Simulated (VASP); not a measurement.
# Ru (Fm-3m) in VASP: single point with r2SCAN

Aim: the single point of Ru with r2SCAN.

All numbers are computed with VASP 6.6.1; they aren't measurements. Logs are shortened: lines on timing, memory, paths and dates and some standing lists are left out, and cuts for length are marked.

**1. The cell of the first run**

Symmetry: Fm-3m, No. 225, cubic system. Conventional cell: a = 3.784 Å, b = 3.784 Å, c = 3.784 Å, α = 90.00°, β = 90.00°, γ = 90.00°. Ru (site symmetry m-3m) has 12 Ru at 2.68 Å within 3.5 Å.

This isn't the form of Ru at room conditions, which is hcp.

**2. Single point, r2SCAN**

Contents of POSCAR:

```
Ru
1.0
    0.0000000000      1.8922456740      1.8922456740
    1.8922456740      0.0000000000      1.8922456740
    1.8922456740      1.8922456740      0.0000000000
Ru
1
Direct
    0.0000000000      0.0000000000      0.0000000000
```

Contents of INCAR.step1:

```
PREC     = Accurate       # precision mode
ENCUT    = 620            # plane-wave cutoff, eV
ISMEAR   = 0              # smearing method
SIGMA    = 0.05           # smearing width, eV
LREAL    = False          # projectors in reciprocal space
LASPH    = True           # aspherical terms in the spheres
NELM     = 120            # most SCF steps
NBANDS   = 14             # bands
GGA      = PE             # functional
ALGO     = Normal         # electronic algorithm
EDIFF    = 1E-5           # SCF threshold, eV
LWAVE    = True           # write WAVECAR
LCHARG   = False          # write CHGCAR
GGA_COMPAT= False
```

Contents of INCAR.step2:

```
PREC     = Accurate       # precision mode
ENCUT    = 620            # plane-wave cutoff, eV
EDIFF    = 1E-6           # SCF threshold, eV
ISMEAR   = 0              # smearing method
SIGMA    = 0.05           # smearing width, eV
LREAL    = False          # projectors in reciprocal space
LASPH    = True           # aspherical terms in the spheres
NELM     = 120            # most SCF steps
ALGO     = Normal         # electronic algorithm
ISIF     = 2              # what is computed and relaxed
LWAVE    = False          # write WAVECAR
LCHARG   = False          # write CHGCAR
METAGGA  = R2SCAN         # meta-GGA
LMIXTAU  = True         
NBANDS   = 14             # bands
ISTART   = 1            
GGA_COMPAT= False
```

Contents of KPOINTS:

```
regular mesh
0
Gamma
  18 18 18
```

Potentials or basis: VASP PAW PBE potentials, release 64 (Ru_sv).

Launch:

```console
$ cat potpaw_PBE.64/Ru_sv/POTCAR > POTCAR
$ cp INCAR.step1 INCAR
$ mpirun -np 1 vasp_std > vasp.out
$ cp INCAR.step2 INCAR
$ mpirun -np 1 vasp_std > vasp.out
```

OUTCAR:

```text
PREC = Accurate
   ENCUT = 620
   EDIFF = 1E-6
   ISMEAR = 0
   LREAL = False
   LASPH = True
   NELM = 120
   ISIF = 2
   METAGGA = R2SCAN
   ISTART = 1

 ion  position               nearest neighbor table
   1  0.000  0.000  0.000-

  LATTYP: Found a face centered cubic cell.
 ALAT       =     3.7844913480

  Lattice vectors:

 A1 = (   0.0000000000,   1.8922456740,   1.8922456740)
 A2 = (   1.8922456740,   0.0000000000,   1.8922456740)
 A3 = (   1.8922456740,   1.8922456740,   0.0000000000)

Analysis of symmetry for initial positions (statically):
=====================================================================
 Subroutine PRICEL returns:
 Original cell was already a primitive cell.

 Routine SETGRP: Setting up the symmetry group for a
 face centered cubic supercell.

 Subroutine GETGRP returns: Found 48 space group operations
 (whereof 48 operations were pure point group operations)
 out of a pool of 48 trial point group operations.

The static configuration has the point symmetry O_h .

Analysis of symmetry for dynamics (positions and initial velocities):
=====================================================================
 Subroutine PRICEL returns:
 Original cell was already a primitive cell.

 Routine SETGRP: Setting up the symmetry group for a
 face centered cubic supercell.

 Subroutine GETGRP returns: Found 48 space group operations
 (whereof 48 operations were pure point group operations)
 out of a pool of 48 trial point group operations.

The dynamic configuration has the point symmetry O_h .

 Subroutine INISYM returns: Found 48 space group operations
 (whereof 48 operations are pure point group operations),
 and found     1 'primitive' translations

----------------------------------------------------------------------------------------

                                     Primitive cell

  volume of cell :      13.5507

  direct lattice vectors                    reciprocal lattice vectors
     0.000000000  1.892245674  1.892245674    -0.264236302  0.264236302  0.264236302
     1.892245674  0.000000000  1.892245674     0.264236302 -0.264236302  0.264236302
     1.892245674  1.892245674  0.000000000     0.264236302  0.264236302 -0.264236302

  length of vectors
     2.676039496  2.676039496  2.676039496     0.457670701  0.457670701  0.457670701

  position of ions in fractional coordinates (direct lattice)
     0.000000000  0.000000000  0.000000000

  ion indices of the primitive-cell ions
   primitive index   ion index
                 1           1

----------------------------------------------------------------------------------------

 KPOINTS: regular mesh

Automatic generation of k-mesh.
 Grid dimensions read from file:
 generate k-points for:   18   18   18

 Generating k-lattice:

  Cartesian coordinates                     Fractional coordinates (reciprocal lattice)
    -0.014679795  0.014679795  0.014679795     0.055555556  0.000000000  0.000000000
     0.014679795 -0.014679795  0.014679795     0.000000000  0.055555556  0.000000000
     0.014679795  0.014679795 -0.014679795     0.000000000  0.000000000  0.055555556

  Length of vectors
     0.025426150  0.025426150  0.025426150

  Shift w.r.t. Gamma in fractional coordinates (k-lattice)
     0.000000000  0.000000000  0.000000000

 Subroutine IBZKPT returns following result:
 ===========================================

 Found    195 irreducible k-points:

 Following reciprocal coordinates:
            Coordinates               Weight
  0.000000  0.000000  0.000000      1.000000
  0.055556  0.000000  0.000000      8.000000
  0.111111  0.000000  0.000000      8.000000
  0.166667  0.000000  0.000000      8.000000
  0.222222  0.000000  0.000000      8.000000
  0.277778  0.000000  0.000000      8.000000
[... 16 lines left out ...]
 -0.277778  0.055556  0.000000     24.000000
 -0.222222  0.055556  0.000000     24.000000
 [... further k-points ...]
   k-points           NKPTS =    195   k-points in BZ     NKDIM =    195   number of bands    NBANDS=     14
   number of dos      NEDOS =    301   number of ions     NIONS =      1
   total plane-waves  NPLWV =  13824
   dimension x,y,z NGX =    24 NGY =   24 NGZ =   24
   dimension x,y,z NGXF=    48 NGYF=   48 NGZF=   48
   ions per type =               1
   NGX,Y,Z   is equivalent  to a cutoff of  14.91, 14.91, 14.91 a.u.
   NGXF,Y,Z  is equivalent  to a cutoff of  29.82, 29.82, 29.82 a.u.
 SYSTEM =  unknown system
   PREC   = accura    normal or accurate (medium, high low for compatibility)
   ISTART =      1    job   : 0-new  1-cont  2-samecut
   ICHARG =      0    charge: 1-file 2-atom 10-const
   ISPIN  =      1    spin polarized calculation?
   LNONCOLLINEAR =      F non collinear calculations
   LSORBIT =      F    spin-orbit coupling
   LASPH  =      T    aspherical Exc in radial PAW
   ENCUT  =  620.0 eV  45.57 Ry    6.75 a.u.   5.43  5.43  5.43*2*pi/ulx,y,z
   NELM   =    120;   NELMIN=  2; NELMDL=  0     # of ELM steps
   EDIFF  = 0.1E-05   stopping-criterion for ELM
   LREAL  =      F    real-space projection
   EDIFFG = 0.1E-04   stopping-criterion for IOM
   NSW    =      0    number of steps for IOM
   IBRION =     -1    ionic relax: 0-MD 1-quasi-New 2-CG
   NFREE  =      0    steps in history (QN), initial steepest desc. (CG)
   ISIF   =      2    stress and relaxation
   ISYM   =      2    0-nonsym 1-usesym 2-fastsym
   POTIM  = 0.5000    time-step for ionic-motion
   TEBEG  =    0.0;   TEEND  =   0.0 temperature during run
   PSTRESS=    0.0 pullay stress
   NELECT =      16.0000    total number of electrons
   NUPDOWN=      -1.0000    fix difference up-down
   EMIN   =  10.00;   EMAX   =-10.00  energy-range for DOS
   EFERMI =   0.00;   METHOD = LEGACY
   ISMEAR =     0;   SIGMA  =   0.05  broadening in eV -4-tet -1-fermi 0-gaus
   EFERMI_NEDOS =   21; number of points for ismear=-14 and -15
   IALGO  =     38    algorithm
   IMIX   =      4    mixing-type and parameters
     AMIX     =   0.40;   BMIX     =  1.00
     AMIX_MAG =   1.60;   BMIX_MAG =  1.00
  volume/ion in A,a.u.               =      13.55        91.44
  Fermi-wavevector in a.u.,A,eV,Ry     =   1.730323  3.269837 40.736107  2.994019
  Thomas-Fermi vector in A             =   2.804901
   LORBIT       =      0    0 simple, 1 ext, 2 COOP (PROOUT), +10 PAW based schemes
   METAGGA = R2SCAN    functional components
   LHFCALC =     F    Hartree Fock is set to
   AEXX    =    0.0000 exact exchange contribution
   IVDW    =     0    specifies the selected vdW correction
   LEPSILON=     F    determine dielectric tensor
   LRPA    =     F    only Hartree local field effects (RPA)
 non-spin polarized calculation
 Gauss-broadening in eV      SIGMA  =   0.05
  energy-cutoff  :      620.00
  volume of cell :       13.55
 maximum number of plane-waves:       531
 NGX is ok and might be reduce to    24

 number of electron      16.0000002 magnetization

 Free energy of the ion-electron system (eV)
  ---------------------------------------------------
  ext. energy  EPLUGINS =         0.00000000
  ---------------------------------------------------
  free energy    TOTEN  =       -25.35004209 eV

  energy without entropy =      -25.34879366  energy(sigma->0) =      -25.34941788

 E-fermi :  14.9328     XC(G=0): -15.5458

 val. band max:       14.9266034008   @ k =   0.1111   0.0556   0.0000
 cond. band min:      14.9412715120   @ k =   0.3333   0.2778   0.0000
 fundamental gap:      0.0146681112
 Fermi energy:        14.9328053014

 k-point     1 :       0.0000    0.0000    0.0000
  band No.  band energies     occupation
      1     -60.2283      2.00000
      2     -28.7734      2.00000
      3     -28.7734      2.00000
      4     -28.7734      2.00000
      5       6.7283      2.00000
      6      12.3062      2.00000
      7      12.3062      2.00000
      8      12.3062      2.00000
      9      14.8518      1.97798
     10      14.8518      1.97798
     11      30.5865      0.00000
     12      36.6577      0.00000
     13      36.6577      0.00000
     14      36.6577      0.00000

 k-point     2 :       0.0556    0.0000    0.0000
  band No.  band energies     occupation
      1     -60.2222      2.00000
      2     -28.8098      2.00000
      3     -28.7780      2.00000
      4     -28.7780      2.00000
      5       6.8675      2.00000
      6      12.2319      2.00000
      7      12.3648      2.00000
      8      12.3648      2.00000
      9      14.8140      1.99922
     10      14.8140      1.99922
     11      30.8185      0.00000
     12      35.9849      0.00000
     13      36.8803      0.00000
     14      36.8803      0.00000

 k-point     3 :       0.1111    0.0000    0.0000
  band No.  band energies     occupation
      1     -60.2050      2.00000
      2     -28.9144      2.00000
      3     -28.7916      2.00000
      4     -28.7916      2.00000
      5       7.2646      2.00000
      6      12.0458      2.00000
      7      12.5175      2.00000
      8      12.5175      2.00000
      9      14.7311      2.00000
     10      14.7311      2.00000
     11      31.4520      0.00000
     12      34.5849      0.00000
     13      37.5280      0.00000
     14      37.5280      0.00000

 k-point     4 :       0.1667    0.0000    0.0000
  band No.  band energies     occupation
      1     -60.1786      2.00000
      2     -29.0727      2.00000
      3     -28.8123      2.00000
      4     -28.8123      2.00000
      5       7.8456      2.00000
      6      11.8594      2.00000
      7      12.6864      2.00000
      8      12.6864      2.00000
      9      14.6997      2.00000
     10      14.6997      2.00000
     11      32.2545      0.00000
     12      33.0985      0.00000
     13      38.5471      0.00000
     14      38.5471      0.00000

 k-point     5 :       0.2222    0.0000    0.0000
  band No.  band energies     occupation
      1     -60.1460      2.00000
      2     -29.2641      2.00000
      3     -28.8376      2.00000
      4     -28.8376      2.00000
      5       8.4415      2.00000
      6      11.8762      2.00000
      7      12.7498      2.00000
      8      12.7498      2.00000
      9      14.8566      1.96891
     10      14.8566      1.96891
     11      31.5372      0.00000
[... 276 lines left out ...]
 k-point    22 :      -0.3333    0.0556    0.0000
  band No.  band energies     occupation
      1     -60.0652      2.00000
      2     -29.6985      2.00000
      3     -28.9350      2.00000
      4     -28.8885      2.00000
      5       8.9424      2.00000
      6      12.3685      2.00000
      7      12.4991      2.00000
      8      13.4298      2.00000
      9      15.6368      0.00000
     10      16.5997      0.00000
     11      28.3398      0.00000
     12      31.7768      0.00000
     13      38.0359      0.00000
     14      39.9082      0.00000

 k-point    23 :      -0.2778    0.0556    0.0000
  band No.  band energies     occupation
      1     -60.0961      2.00000
      2     -29.5274      2.00000
      3     -28.9127      2.00000
      4     -28.8617      2.00000
      5       8.9642      2.00000
      6      12.3752      2.00000
      7      12.6266      2.00000
      8      12.6822      2.00000
      9      15.0468      0.00127
     10      15.9736      0.00000
     11      29.8024      0.00000
     12      32.7143      0.00000
     13      39.1450      0.00000
     14      40.8066      0.00000

 k-point    24 :      -0.2222    0.0556    0.0000
  band No.  band energies     occupation
      1     -60.1304      2.00000
      2     -29.3347      2.00000
      3     -28.8850      2.00000
      4     -28.8343      2.00000
      5       8.7174      2.00000
      6      11.8096      2.00000
      7      12.7463      2.00000
      8      12.8213      2.00000
      9      14.5802      2.00000
     10      15.4287      0.00000
     11      31.1962      0.00000
     12      33.1662      0.00000
     13      39.0755      0.00000
     14      40.8514      0.00000

 [... further k-points ...]

------------------------ aborting loop because EDIFF is reached ----------------------------------------

  FORCE on cell =-STRESS in cart. coord.  units (eV):
  Direction    XX          YY          ZZ          XY          YZ          ZX
  --------------------------------------------------------------------------------------
  -------------------------------------------------------------------------------------
  Total        0.0070242      0.0070242      0.0070242      0.0000000      0.0000000      0.0000000
  in kB        0.8305152      0.8305152      0.8305152      0.0000000      0.0000000      0.0000000
  external PRESSURE =       0.8305152 kB  Pullay stress =       0.0000000 kB

 VOLUME and BASIS-vectors are now :
 -----------------------------------------------------------------------------
  energy-cutoff  :      620.00
  volume of cell :       13.55
      direct lattice vectors                 reciprocal lattice vectors
     0.000000000  1.892245674  1.892245674    -0.264236302  0.264236302  0.264236302
     1.892245674  0.000000000  1.892245674     0.264236302 -0.264236302  0.264236302
     1.892245674  1.892245674  0.000000000     0.264236302  0.264236302 -0.264236302

 POSITION                                       TOTAL-FORCE (eV/Angst)
 -----------------------------------------------------------------------------------
      0.00000      0.00000      0.00000        -0.000000      0.000000     -0.000000
 -----------------------------------------------------------------------------------
    total drift:                               -0.000000      0.000000     -0.000000

  FREE ENERGIE OF THE ION-ELECTRON SYSTEM (eV)
  ---------------------------------------------------
  free  energy   TOTEN  =       -25.3500420884 eV

  energy  without entropy=      -25.3487936645  energy(sigma->0) =      -25.34941788
```

Run time: 2.4 min. Hardware: 1 thread of AMD EPYC 7R13 (Zen 3), shared host; peak memory 0.15 GiB.

Results:

```yaml
Free_energy: -25.3500 eV
Pressure: 0.1 GPa
Band_gap_on_the_k_mesh: zero (bands 8 and 9 overlap by 3.60 eV)
```

Caveat: the PAW data sets were made with another functional, which shifts forces and pressure a little.
